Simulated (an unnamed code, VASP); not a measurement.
Si3N4 in VASP and in the unnamed code

```xyz
14
Lattice="7.6949 0.0000 0.0000 -3.8475 6.6640 0.0000 0.0000 0.0000 2.9405" Properties=species:S:1:pos:R:3 pbc="T T T"
Si    5.2367    1.1566    0.9575
Si    1.6167    5.1134    2.4278
Si    4.0749    3.9568    0.9575
Si   -1.3892    5.5074    2.4278
Si    2.2308    1.5506    0.9575
Si   -0.2275    2.7072    2.4278
N    -1.0428    2.1974    0.9576
N     5.2705    0.1957    2.4278
N     2.4658    4.6622    0.9576
N     4.8902    4.4666    2.4278
N    -1.4230    6.4684    0.9576
N     1.3817    2.0018    2.4278
N     0.0000    4.4427   -0.5130
N     3.8475    2.2213    0.9572
```

Change from the starting cell: volume scaled by 1.04, ions relaxed.

Alike in both runs: task relaxation of the atoms; functional PBE; k mesh 4 × 4 × 10; occupations fermi-dirac, width 0.02 eV; no spin polarisation.

|  | VASP | unnamed code |
| --- | --- | --- |
| version | VASP 6.6.1 | unnamed code |
| potentials or method | VASP PAW PBE potentials, release 64 (Si, N) | plane-wave PAW, scalar-relativistic |
| plane-wave cutoff (eV) | 520 | 420 |
| valence electrons in the cell | 64 | 64 |

VASP gave:

```
gap on the k mesh at the Fermi level, each at its own relaxed structure (eV) : 4.19
```

Question: What did the unnamed code give for the same quantities?

Answer: gap on the k mesh at the Fermi level, each at its own relaxed structure (eV): 4.20.

The unnamed code's warnings: stress scf threshold loose.

Time and hardware:

- unnamed code: 25 s of wall time on 1 thread of an AMD EPYC 9R14 (Zen 4), started by `dft run input.yaml --threads 1 --pin off --max-ram 3072MiB --backend cpu --events-out ev --progress --plain --runs-dir out`.

Each time is that of a single run on a host shared with other jobs, which can slow it. The unnamed code's time covers its whole relaxation, of 3 steps. The unnamed code was a development build. These times show the scale of the cost.
